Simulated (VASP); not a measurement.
Write the native input for VASP 6.6.1 that does the following.

| Quantity | Value |
| --- | --- |
| Task | single point |
| Functional | PBE |
| Potentials or basis | VASP PAW PBE potentials, release 64 (Nb_sv, P) |
| Cutoff | 400 eV |
| k mesh | 1 × 1 × 1, shifted |
| Occupations | fermi-dirac, width 0.0827 eV |
| Spin | no spin polarisation |
| Dipole correction | no |
| Further INCAR settings | ALGO = Normal; EDIFF = 1e-06; NBANDS = 116; ISYM = 0 |

The structure of NbP lies in POSCAR:

```
NbP
1.0
    7.0993410000      0.0072470000      0.0970110000
    0.0072470000      7.2553080000      0.1316980000
    0.0970110000      0.1316980000      7.1123290000
Nb P
11 11
Direct
    0.1046531445      0.6944960083      0.3728920243
    0.4746738999      0.1335240364      0.6295314182
    0.0354352414      0.8124425825      0.8392385010
    0.4946161127      0.6744277222      0.1631358749
    0.4367074980      0.5452348300      0.5795346689
    0.8466253178      0.2725454719      0.4843062431
    0.7434981058      0.8633995269      0.5247792269
    0.6294332218      0.0909193643      0.0986385972
    0.8724650792      0.4645343837      0.0838297892
    0.0308845155      0.0818757162      0.1654136070
    0.1222515018      0.2691490363      0.8068299245
    0.5846072995      0.3513952783      0.3033559901
    0.3211250858      1.0362130782      0.9348947643
    0.8551283793      0.5636218009      0.7136867933
    0.1069449109      0.9836657224      0.5468965734
    0.4163440073      0.9000045329      0.4053415210
    0.8281237649      0.8001118034      0.1722958487
    0.1847067943      0.3475608305      0.4730258320
    0.4203752734      0.7755018142      0.8283650737
    0.4682371818      0.3977285390      0.9348861378
    0.8270583416      0.0791386138      0.7914493053
    0.1979947938      0.4666565347      0.1106944849
```

These files were run (other wordings do the same):

INCAR

```
SYSTEM = NbP
PREC     = Accurate       ! precision mode
ENCUT    = 400            ! plane-wave cutoff, eV
EDIFF    = 1E-6           ! SCF threshold, eV
ISMEAR   = -1             ! smearing method
SIGMA    = 0.0827         ! smearing width, eV
LREAL    = .False.        ! projectors in reciprocal space
LASPH    = .True.         ! aspherical terms in the spheres
NELM     = 120            ! most SCF steps
ALGO     = Normal         ! electronic algorithm
ISIF     = 2              ! what is computed and relaxed
LWAVE    = .False.        ! write WAVECAR
LCHARG   = .False.        ! write CHGCAR
GGA      = PE             ! functional
ISYM     = 0            
NBANDS   = 116            ! bands
GGA_COMPAT= .False.
```

KPOINTS

```
Automatic mesh
0
Gamma
  1 1 1
  0.25 0.25 0.25
```

Potentials or basis: VASP PAW PBE potentials, release 64 (Nb_sv, P).

The run is started by

```console
$ cat potpaw_PBE.64/Nb_sv/POTCAR potpaw_PBE.64/P/POTCAR > POTCAR
$ mpirun -np 1 vasp_std > vasp.out
```

Results of the run:

- Pressure: -0.9 GPa
- Largest force: 2.420 eV/Å

Caveat: the k points lie up to 0.89 Å⁻¹ apart, too coarse for converged energies, forces and pressures; the atoms stand as in a frame of molecular dynamics.

Run time: 3 min on 1 thread of Intel Xeon 8481C, with other jobs on the host, peak memory 0.31 GiB.
